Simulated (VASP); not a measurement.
A run of VASP 6.6.1 is set up as follows.

The input INCAR:

```
ALGO = Normal
EDIFF = 1E-6
ENCUT = 520
GGA = PS
ISIF = 2
ISMEAR = 0
LASPH = True
LCHARG = False
LDAU = True
LDAUJ = 0 0
LDAUL = 2 -1
LDAUPRINT = 1
LDAUTYPE = 2
LDAUU = 7.2 0
LMAXMIX = 4
LREAL = False
LWAVE = False
NBANDS = 15
NELM = 150
PREC = Accurate
SIGMA = 0.05
```

The input KPOINTS:

```
k-points
0
Gamma
  10 10 10
```

File POSCAR:

```
NiO
1.0
    0.0000000000      2.0913095126      2.0913095126
    2.0913095126      0.0000000000      2.0913095126
    2.0913095126      2.0913095126      0.0000000000
Ni O
1 1
Direct
    0.0000000000      0.0000000000      0.0000000000
    0.5000000000      0.5000000000      0.5000000000
```

Potentials or basis: VASP PAW PBE potentials, release 64 (Ni, O).

Command:

```console
$ cat potpaw_PBE.64/Ni/POTCAR potpaw_PBE.64/O/POTCAR > POTCAR
$ mpirun -np 1 vasp_std > vasp.out
```

Question: What does it give for the pressure?

Answer: -24.7 GPa.

Question: Predict the band gap on the k mesh.

Answer: Zero (band 8 reaches 8.27 eV, above the bottom of band 9 at 5.29 eV).

Eigenvalues of the final occupation matrices:
```csv
site,spin,trace,eigenvalues
site 1 d,1,4.30,0.68 0.68 0.98 0.98 0.98
site 1 d,2,4.30,0.68 0.68 0.98 0.98 0.98
```

Caveat: the PAW data sets were made with another functional, which shifts forces and pressure a little; the run has no spin polarisation; U without spin polarisation on a metal has little footing. Spin polarisation is off, so any magnetic state and its effect on volume and gap are missing.

Cost: the PBEsol+U single point behind this (2 atoms in its input) took 5.4 s of wall time on one MPI rank of Intel Xeon 6975P-C (Granite Rapids). The host was shared with other jobs.
